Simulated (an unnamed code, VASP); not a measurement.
**Two plane-wave programs on TeWSe**

```xyz
3
Lattice="3.3565 0.0000 0.0000 -1.6783 2.9068 0.0000 0.0000 0.0000 21.6800" Properties=species:S:1:pos:R:3 pbc="T T T"
Se    1.6783    0.9689    7.4270
W     0.0000    1.9379    9.0530
Te    1.6783    0.9689   10.9300
```

Alike in both runs: task single point; functional PBEsol; dispersion D4; k mesh 12 × 12 × 1; occupations gaussian, width 0.04 eV; no spin polarisation.

|  | VASP | unnamed code |
| --- | --- | --- |
| version | VASP 6.6.1 | unnamed code |
| potentials or method | VASP PAW PBE potentials, release 64 (Se, W_sv, Te), cutoff 400 eV | scalar-relativistic, plane waves, PAW |
| valence electrons in the cell | 26 | 46 |

The unnamed code gave:

| Property | Result |
| --- | --- |
| gap on the k mesh at the Fermi level (eV) | 1.50 |
| least direct gap on the mesh (eV) | 1.59 |
| rms of the force components (eV/Å) | 0.009 |

**Question.** What did VASP give for the same quantities?

**Answer.** gap on the k mesh at the Fermi level (eV): 1.50; least direct gap on the mesh (eV): 1.59; rms of the force components (eV/Å): 0.018.

VASP's potentials were made for PBE, not for PBEsol, and the unnamed code warns of the same on its side. Atom by atom the forces differ by 0.022 eV/Å (rms over components). VASP's potentials hold 26 valence electrons a cell and the unnamed code's 46, so a difference there can come from the potentials and not from the codes.

Neither program's run includes spin-orbit coupling.

How long it took:

|  | VASP | unnamed code |
| --- | --- | --- |
| wall time | not given | 8.4 s |
| run on | 1 core | 2 threads |
| processor | Intel Xeon 8259CL | Arm Neoverse V2 |
| launch command | `mpirun -np 1 vasp_std > vasp.out` | `dft run input.yaml --threads 2 --pin off --max-ram 5120MiB --backend cpu --events-out ev --progress --plain --runs-dir out` |

Each time is that of a single run on a host shared with other jobs, which can slow it. A run may also have computed things that aren't shown. The unnamed code was a development build. These times show the scale of the cost.
